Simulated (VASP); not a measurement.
# Au (Fd-3m) in VASP: settings compared

The runs below take Au through single point, with PBE, LDA, PBEsol.

Everything below comes from runs of VASP 6.6.1. Logs are shortened: lines on timing, memory, paths and dates and some standing lists are left out, and cuts for length are marked.

## 1. The cell of the first run

It takes space group Fd-3m (No. 227, cubic). Conventional cell: a = 6.161 Å, b = 6.161 Å, c = 6.161 Å, α = 90.00°, β = 90.00°, γ = 90.00°. Within 3.5 Å of Au (site symmetry -43m) lie 4 Au at 2.67 Å.

This isn't the form of Au at room conditions, which is fcc.

## 2. Single point, PBE

Input file INCAR:

```
SYSTEM = Au
ALGO = Normal
EDIFF = 1E-6
ENCUT = 500
GGA = PE
GGA_COMPAT = .False.
ISIF = 2
ISMEAR = -1
LASPH = .True.
LCHARG = .True.
LELF = .True.
LREAL = .False.
LVHAR = .True.
LWAVE = .False.
NBANDS = 18
NELM = 120
PREC = Accurate
SIGMA = 0.05
```

Input file KPOINTS:

```
k-points
0
Gamma
  10 10 10
  0 0 0
```

Input file POSCAR:

```
Au
1.0
    0.0000000000      3.0803033950      3.0803033950
    3.0803033950      0.0000000000      3.0803033950
    3.0803033950      3.0803033950      0.0000000000
Au
2
Direct
    0.0000000000      0.0000000000      0.0000000000
    0.2500000000      0.2500000000      0.2500000000
```

Potentials or basis: VASP PAW PBE potentials, release 64 (Au).

Command:

```console
> cat potpaw_PBE.64/Au/POTCAR > POTCAR
> mpirun -np 1 vasp_std > vasp.out
```

OUTCAR:

```text
SYSTEM = Au
   EDIFF = 1E-6
   ENCUT = 500
   GGA = PE
   ISIF = 2
   ISMEAR = -1
   LASPH = .True.
   LREAL = .False.
   NELM = 120
   PREC = Accurate

 ion  position               nearest neighbor table
   1  0.000  0.000  0.000-   2 2.67   2 2.67   2 2.67   2 2.67
   2  0.250  0.250  0.250-   1 2.67   1 2.67   1 2.67   1 2.67

  LATTYP: Found a face centered cubic cell.
 ALAT       =     6.1606067900

  Lattice vectors:

 A1 = (   0.0000000000,   3.0803033950,   3.0803033950)
 A2 = (   3.0803033950,   0.0000000000,   3.0803033950)
 A3 = (   3.0803033950,   3.0803033950,   0.0000000000)

Analysis of symmetry for initial positions (statically):
=====================================================================
 Subroutine PRICEL returns:
 Original cell was already a primitive cell.

 Routine SETGRP: Setting up the symmetry group for a
 face centered cubic supercell.

 Subroutine GETGRP returns: Found 48 space group operations
 (whereof 24 operations were pure point group operations)
 out of a pool of 48 trial point group operations.

The static configuration has the point symmetry T_d .
 The point group associated with its full space group is O_h .

Analysis of symmetry for dynamics (positions and initial velocities):
=====================================================================
 Subroutine PRICEL returns:
 Original cell was already a primitive cell.

 Routine SETGRP: Setting up the symmetry group for a
 face centered cubic supercell.

 Subroutine GETGRP returns: Found 48 space group operations
 (whereof 24 operations were pure point group operations)
 out of a pool of 48 trial point group operations.

The dynamic configuration has the point symmetry T_d .
 The point group associated with its full space group is O_h .

 Subroutine INISYM returns: Found 48 space group operations
 (whereof 24 operations are pure point group operations),
 and found     1 'primitive' translations

----------------------------------------------------------------------------------------

                                     Primitive cell

  volume of cell :      58.4535

  direct lattice vectors                    reciprocal lattice vectors
     0.000000000  3.080303395  3.080303395    -0.162321673  0.162321673  0.162321673
     3.080303395  0.000000000  3.080303395     0.162321673 -0.162321673  0.162321673
     3.080303395  3.080303395  0.000000000     0.162321673  0.162321673 -0.162321673

  length of vectors
     4.356206837  4.356206837  4.356206837     0.281149385  0.281149385  0.281149385

  position of ions in fractional coordinates (direct lattice)
     0.000000000  0.000000000  0.000000000
     0.250000000  0.250000000  0.250000000

  ion indices of the primitive-cell ions
   primitive index   ion index
                 1           1
                 2           2

----------------------------------------------------------------------------------------

 KPOINTS: k-points

Automatic generation of k-mesh.
 Grid dimensions read from file:
 generate k-points for:   10   10   10

 Generating k-lattice:

  Cartesian coordinates                     Fractional coordinates (reciprocal lattice)
    -0.016232167  0.016232167  0.016232167     0.100000000  0.000000000  0.000000000
     0.016232167 -0.016232167  0.016232167     0.000000000  0.100000000  0.000000000
     0.016232167  0.016232167 -0.016232167     0.000000000  0.000000000  0.100000000

  Length of vectors
     0.028114938  0.028114938  0.028114938

  Shift w.r.t. Gamma in fractional coordinates (k-lattice)
     0.000000000  0.000000000  0.000000000

 Subroutine IBZKPT returns following result:
 ===========================================

 Found     47 irreducible k-points:

 Following reciprocal coordinates:
            Coordinates               Weight
  0.000000  0.000000  0.000000      1.000000
  0.100000  0.000000  0.000000      8.000000
  0.200000  0.000000  0.000000      8.000000
  0.300000  0.000000  0.000000      8.000000
  0.400000  0.000000  0.000000      8.000000
  0.500000  0.000000  0.000000      4.000000
[... 16 lines left out ...]
  0.300000  0.300000  0.000000      6.000000
  0.400000  0.300000  0.000000     24.000000
 [... further k-points ...]
   k-points           NKPTS =     47   k-points in BZ     NKDIM =     47   number of bands    NBANDS=     18
   number of dos      NEDOS =    301   number of ions     NIONS =      2
   total plane-waves  NPLWV =  32768
   dimension x,y,z NGX =    32 NGY =   32 NGZ =   32
   dimension x,y,z NGXF=    64 NGYF=   64 NGZF=   64
   ions per type =               2
   NGX,Y,Z   is equivalent  to a cutoff of  12.21, 12.21, 12.21 a.u.
   NGXF,Y,Z  is equivalent  to a cutoff of  24.42, 24.42, 24.42 a.u.
 SYSTEM =  Au
   PREC   = accura    normal or accurate (medium, high low for compatibility)
   ISTART =      0    job   : 0-new  1-cont  2-samecut
   ICHARG =      2    charge: 1-file 2-atom 10-const
   ISPIN  =      1    spin polarized calculation?
   LNONCOLLINEAR =      F non collinear calculations
   LSORBIT =      F    spin-orbit coupling
   LASPH  =      T    aspherical Exc in radial PAW
   ENCUT  =  500.0 eV  36.75 Ry    6.06 a.u.   7.94  7.94  7.94*2*pi/ulx,y,z
   NELM   =    120;   NELMIN=  2; NELMDL= -5     # of ELM steps
   EDIFF  = 0.1E-05   stopping-criterion for ELM
   LREAL  =      F    real-space projection
   EDIFFG = 0.1E-04   stopping-criterion for IOM
   NSW    =      0    number of steps for IOM
   IBRION =     -1    ionic relax: 0-MD 1-quasi-New 2-CG
   NFREE  =      0    steps in history (QN), initial steepest desc. (CG)
   ISIF   =      2    stress and relaxation
   ISYM   =      2    0-nonsym 1-usesym 2-fastsym
   POTIM  = 0.5000    time-step for ionic-motion
   TEBEG  =    0.0;   TEEND  =   0.0 temperature during run
   PSTRESS=    0.0 pullay stress
   NELECT =      22.0000    total number of electrons
   NUPDOWN=      -1.0000    fix difference up-down
   EMIN   =  10.00;   EMAX   =-10.00  energy-range for DOS
   EFERMI =   0.00;   METHOD = LEGACY
   ISMEAR =    -1;   SIGMA  =   0.05  broadening in eV -4-tet -1-fermi 0-gaus
   EFERMI_NEDOS =   21; number of points for ismear=-14 and -15
   IALGO  =     38    algorithm
   IMIX   =      4    mixing-type and parameters
     AMIX     =   0.40;   BMIX     =  1.00
     AMIX_MAG =   1.60;   BMIX_MAG =  1.00
  volume/ion in A,a.u.               =      29.23       197.23
  Fermi-wavevector in a.u.,A,eV,Ry     =   1.181986  2.233629 19.008567  1.397090
  Thomas-Fermi vector in A             =   2.318249
   LORBIT       =      0    0 simple, 1 ext, 2 COOP (PROOUT), +10 PAW based schemes
   GGA     = PE    functional components
   LHFCALC =     F    Hartree Fock is set to
   AEXX    =    0.0000 exact exchange contribution
   IVDW    =     0    specifies the selected vdW correction
   LEPSILON=     F    determine dielectric tensor
   LRPA    =     F    only Hartree local field effects (RPA)
 non-spin polarized calculation
  energy-cutoff  :      500.00
  volume of cell :       58.45
 maximum number of plane-waves:      1524
   NGX = 15   NGY = 15   NGZ = 15

 number of electron      21.9999996 magnetization

 Free energy of the ion-electron system (eV)
  ---------------------------------------------------
  ext. energy  EPLUGINS =         0.00000000
  ---------------------------------------------------
  free energy    TOTEN  =        -5.02350208 eV

  energy without entropy =       -5.01970203  energy(sigma->0) =       -5.02160205

 E-fermi :   2.7579     XC(G=0):  -9.3004

 val. band max:        2.7397690384   @ k =   0.5000   0.1000   0.0000
 cond. band min:       2.9243775019   @ k =  -0.4000   0.4000   0.0000
 fundamental gap:      0.1846084635
 Fermi energy:         2.7578548849

 k-point     1 :       0.0000    0.0000    0.0000
  band No.  band energies     occupation
      1      -3.1030      2.00000
      2      -1.2350      2.00000
      3      -1.2350      2.00000
      4      -1.2350      2.00000
      5      -1.2310      2.00000
      6      -1.2310      2.00000
[... 10 lines left out ...]
     17      13.2937      0.00000
     18      13.2937      0.00000

 k-point     2 :       0.1000    0.0000    0.0000
  band No.  band energies     occupation
      1      -2.9886      2.00000
      2      -1.3588      2.00000
      3      -1.3588      2.00000
      4      -1.2440      2.00000
      5      -1.0753      2.00000
      6      -1.0753      2.00000
[... 10 lines left out ...]
     17      13.8608      0.00000
     18      13.8608      0.00000

 k-point     3 :       0.2000    0.0000    0.0000
  band No.  band energies     occupation
      1      -2.6729      2.00000
      2      -1.4240      2.00000
      3      -1.4240      2.00000
      4      -1.2664      2.00000
      5      -0.9411      2.00000
      6      -0.9411      2.00000
[... 10 lines left out ...]
     17      14.1688      0.00000
     18      14.3859      0.00000

 k-point     4 :       0.3000    0.0000    0.0000
  band No.  band energies     occupation
      1      -2.2558      2.00000
      2      -1.4231      2.00000
      3      -1.4231      2.00000
      4      -1.2936      2.00000
      5      -0.8941      2.00000
      6      -0.8941      2.00000
[... 375 lines left out ...]
      4      -1.2513      2.00000
      5      -0.9885      2.00000
      6      -0.5954      2.00000
[... 10 lines left out ...]
     17      14.1558      0.00000
     18      14.6979      0.00000

 k-point    23 :       0.3000    0.3000    0.0000
  band No.  band energies     occupation
      1      -1.8945      2.00000
      2      -1.7060      2.00000
      3      -1.2961      2.00000
      4      -1.2961      2.00000
      5      -0.7028      2.00000
      6      -0.4788      2.00000
[... 10 lines left out ...]
     17      17.5938      0.00000
     18      17.5938      0.00000

 k-point    24 :       0.4000    0.3000    0.0000
  band No.  band energies     occupation
      1      -1.6973      2.00000
      2      -1.6041      2.00000
      3      -1.3478      2.00000
      4      -1.3186      2.00000
      5      -0.5501      2.00000
      6      -0.5146      2.00000
[... 10 lines left out ...]
     17      17.0846      0.00000
     18      17.8629      0.00000

 [... further k-points ...]

------------------------ aborting loop because EDIFF is reached ----------------------------------------

  FORCE on cell =-STRESS in cart. coord.  units (eV):
  Direction    XX          YY          ZZ          XY          YZ          ZX
  --------------------------------------------------------------------------------------
  -------------------------------------------------------------------------------------
  Total       -0.0364335     -0.0364335     -0.0364335      0.0000000     -0.0000000      0.0000000
  in kB       -0.9986231     -0.9986231     -0.9986231      0.0000000     -0.0000000      0.0000000
  external PRESSURE =      -0.9986231 kB  Pullay stress =       0.0000000 kB

 VOLUME and BASIS-vectors are now :
 -----------------------------------------------------------------------------
  energy-cutoff  :      500.00
  volume of cell :       58.45
      direct lattice vectors                 reciprocal lattice vectors
     0.000000000  3.080303395  3.080303395    -0.162321673  0.162321673  0.162321673
     3.080303395  0.000000000  3.080303395     0.162321673 -0.162321673  0.162321673
     3.080303395  3.080303395  0.000000000     0.162321673  0.162321673 -0.162321673

 POSITION                                       TOTAL-FORCE (eV/Angst)
 -----------------------------------------------------------------------------------
      0.00000      0.00000      0.00000         0.000000     -0.000000      0.000000
      1.54015      1.54015      1.54015        -0.000000      0.000000     -0.000000
 -----------------------------------------------------------------------------------
    total drift:                               -0.000000      0.000000      0.000000

  FREE ENERGIE OF THE ION-ELECTRON SYSTEM (eV)
  ---------------------------------------------------
  free  energy   TOTEN  =        -5.0235020840 eV

  energy  without entropy=       -5.0197020255  energy(sigma->0) =       -5.02160205
```

Run time: 47 s. Hardware: 1 thread of Intel Xeon 8259CL, shared host; peak memory 0.19 GiB.

Results:

```
Free energy            : -5.0235 eV
Pressure               : -0.1 GPa
Band gap on the k mesh : zero (bands 11 and 12 overlap by 0.64 eV)
```

Levels at points of the mesh, in eV from the Fermi level:
| k point | band 7 | band 8 | band 9 | band 10 | band 11 | band 12 | band 13 | band 14 | band 15 | band 16 |
| --- | --- | --- | --- | --- | --- | --- | --- | --- | --- | --- |
| (0.00, 0.00, 0.00) | -2.22 | -2.22 | -2.22 | -1.25 | -1.25 | 8.46 | 9.47 | 9.47 | 9.47 | 9.84 |
| (0.50, 0.00, 0.00) | -1.99 | -1.99 | -1.38 | -1.38 | -0.73 | -0.37 | 6.73 | 6.73 | 8.63 | 9.82 |
| (0.50, 0.50, 0.00) | -2.68 | -2.68 | -1.22 | -1.22 | 0.27 | 0.27 | 3.78 | 3.78 | 7.97 | 7.97 |

Caveat: spin-orbit coupling is left out, which moves the levels of the heavy elements.

## 3. Single point, LDA

Input file INCAR:

```
  ALGO = Normal
  EDIFF = 1E-6
  ENCUT = 500
  GGA = CA
  GGA_COMPAT = False
  ISIF = 2
  ISMEAR = -1
  LASPH = True
  LCHARG = True
  LELF = True
  LREAL = False
  LVHAR = True
  LWAVE = False
  NBANDS = 18
  NELM = 120
  PREC = Accurate
  SIGMA = 0.05
```

Input file KPOINTS:

```
k-points
0
Gamma
  10 10 10
```

POSCAR is that of step 2.

Potentials or basis: VASP PAW LDA potentials, release 64 (Au).

Command:

```console
> cat potpaw_LDA.64/Au/POTCAR > POTCAR
> mpirun -np 1 vasp_std > vasp.out
```

It took 37 s on 1 thread of Intel Xeon 8259CL, shared host; peak memory 0.17 GiB.

Results (log left out):

* Free energy: -6.7696 eV
* Pressure: -6.0 GPa
* Band gap on the k mesh: zero (bands 11 and 12 overlap by 0.63 eV)

Levels at points of the mesh, in eV from the Fermi level:
```csv
k point,band 7,band 8,band 9,band 10,band 11,band 12,band 13,band 14,band 15,band 16
"(0.00, 0.00, 0.00)",-2.19,-2.19,-2.19,-1.20,-1.20,8.45,9.45,9.45,9.45,9.73
"(0.50, 0.00, 0.00)",-1.95,-1.95,-1.35,-1.35,-0.78,-0.35,6.70,6.70,8.61,9.71
"(0.50, 0.50, 0.00)",-2.64,-2.64,-1.18,-1.18,0.28,0.28,3.73,3.73,7.91,7.91
```

Caveat: the cell stands under tension; spin-orbit coupling is left out, which moves the levels of the heavy elements.

## 4. Single point, PBEsol

Input file INCAR:

```
SYSTEM = Au
  PREC = Accurate
  ENCUT = 500
  EDIFF = 1E-6
  ISMEAR = -1
  SIGMA = 0.05
  LREAL = .False.
  LASPH = .True.
  NELM = 120
  ALGO = Normal
  ISIF = 2
  LWAVE = .False.
  LCHARG = .False.
  GGA = PS
  NBANDS = 18
  GGA_COMPAT = .False.
```

Input file KPOINTS:

```
Automatic mesh
0
Gamma
  10 10 10
  0 0 0
```

POSCAR is that of step 3.

Potentials or basis: VASP PAW PBE potentials, release 64 (Au).

Command:

```console
> cat potpaw_PBE.64/Au/POTCAR > POTCAR
> mpirun -np 1 vasp_std > vasp.out
```

Run time: 47 s. Hardware: 1 thread of Intel Xeon 8259CL, shared host; peak memory 0.19 GiB.

It converged, with:

```
Free energy            : -5.9291 eV
Pressure               : -3.9 GPa
Band gap on the k mesh : zero (bands 11 and 12 overlap by 0.62 eV)
```

Levels at points of the mesh, in eV from the Fermi level:
```
           k point  band 7  band 8  band 9  band 10  band 11  band 12  band 13  band 14  band 15  band 16
(0.00, 0.00, 0.00)   -2.19   -2.19   -2.19    -1.21    -1.21     8.44     9.46     9.46     9.46     9.71
(0.50, 0.00, 0.00)   -1.96   -1.96   -1.35    -1.35    -0.77    -0.35     6.71     6.71     8.60     9.72
(0.50, 0.50, 0.00)   -2.64   -2.64   -1.18    -1.18     0.28     0.28     3.75     3.75     7.91     7.91
```

Caveat: the cell stands under tension; the PAW data sets were made with another functional, which shifts forces and pressure a little; spin-orbit coupling is left out, which moves the levels of the heavy elements.

## 5. Single point, PBE

Input file INCAR:

```
PREC     = Accurate       # precision mode
ENCUT    = 500            # plane-wave cutoff, eV
EDIFF    = 1E-6           # SCF threshold, eV
ISMEAR   = -1             # smearing method
SIGMA    = 0.05           # smearing width, eV
LREAL    = F              # projectors in reciprocal space
LASPH    = T              # aspherical terms in the spheres
NELM     = 120            # most SCF steps
ALGO     = Normal         # electronic algorithm
ISIF     = 2              # what is computed and relaxed
LWAVE    = F              # write WAVECAR
LCHARG   = F              # write CHGCAR
GGA      = PE             # functional
NBANDS   = 18             # bands
GGA_COMPAT= F
```

Input file KPOINTS:

```
regular mesh
0
Gamma
  10 10 10
```

POSCAR is that of step 4.

Command:

```console
> cat potpaw_PBE.64/Au/POTCAR > POTCAR
> mpirun -np 1 vasp_std > vasp.out
```

It took 42 s on 1 thread of Intel Xeon 8259CL, shared host; peak memory 0.19 GiB.

Results (log left out):

```yaml
Free_energy: -5.0235 eV
Pressure: -0.1 GPa
Band_gap_on_the_k_mesh: zero (bands 11 and 12 overlap by 0.64 eV)
```

Levels at points of the mesh, in eV from the Fermi level:
```tsv
k point	band 9	band 10	band 11	band 12	band 13	band 14
(0.00, 0.00, 0.00)	-2.22	-1.25	-1.25	8.46	9.47	9.47
(0.50, 0.00, 0.00)	-1.38	-1.38	-0.73	-0.37	6.73	6.73
(0.50, 0.50, 0.00)	-1.22	-1.22	0.27	0.27	3.78	3.78
```

Caveat: spin-orbit coupling is left out, which moves the levels of the heavy elements.

## 6. Overview

```tsv
level	potentials or basis	gap on the mesh (eV)	pressure (GPa)
PBE	VASP PAW PBE potentials, release 64 (Au)	none	-0.1
LDA	VASP PAW LDA potentials, release 64 (Au)	none	-6.0
PBEsol	VASP PAW PBE potentials, release 64 (Au)	none	-3.9
```

Alike in all rows: task single point; no spin polarisation; cell as given; k mesh 10 × 10 × 10; cutoff (eV) 500; smearing fermi-dirac 0.05 eV.

Caveats: spin-orbit coupling is left out, which moves the levels of the heavy elements; the cell stands under tension (at least some runs); the PAW data sets were made with another functional, which shifts forces and pressure a little (at least some runs).

Absolute energies hang on the potentials; compare differences alone.
